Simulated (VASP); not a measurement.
As:

```
As
1.0
    -2.60104    2.60104    1.42017
     2.60104   -2.60104    1.42017
     2.60104    2.60104   -1.42017
As
2
Direct
  0.00000 0.00000 0.00000
  0.75000 0.25000 0.50000
```

| Property | Result |
| --- | --- |
| Program | VASP 6.6.1 |
| Task | relaxation of cell and atoms |
| Functional | LDA |
| Potentials or basis | VASP PAW LDA potentials, release 64 (As) |
| Cutoff | 500 eV |
| k mesh | 13 × 13 × 9 |
| Occupations | fermi-dirac, width 0.1 eV |
| Spin | no spin polarisation |

At the start: pressure -0.3 GPa; volume 19.22 Å³/atom.

**Question.** Where does the relaxation end?

**Answer.** Over 8 steps the energy falls by 3.5 meV/atom and the volume is 19.15 Å³/atom (-0.3 %); space group I4_1/amd (No. 141, to 0.1 Å) before and after.

Step by step:
```
step  energy change (eV)  largest force (eV/Å)  pressure (GPa)  volume (Å³)
   1              0.0000                0.0023           -0.29        38.43
   2             -0.0027                0.0040            0.14        38.24
   3             -0.0044                0.0054            0.89        37.93
   4             -0.0061                0.0051            0.36        38.14
   5             -0.0067                0.0053           -0.33        38.43
   6             -0.0067                0.0053           -0.23        38.38
   7             -0.0069                0.0048           -0.13        38.34
   8             -0.0069                0.0041           -0.03        38.31
```

Final structure:
```xyz
2
Lattice="-2.6427 2.6379 1.3701 2.6379 -2.6427 1.3701 2.6499 2.6499 -1.3789" Properties=species:S:1:pos:R:3 pbc="T T T"
As    5.2869    0.0081   -0.0088
As    0.0033    2.6418    0.6807
```

Time and hardware: a run of the LDA cell relaxation behind this (2 atoms in its input) took 9.5 min of wall time on one MPI rank of Intel Xeon 6975P-C (Granite Rapids). Launch command: `mpirun -np 1 vasp_std > vasp.out`. The host was shared, so the time is rough.
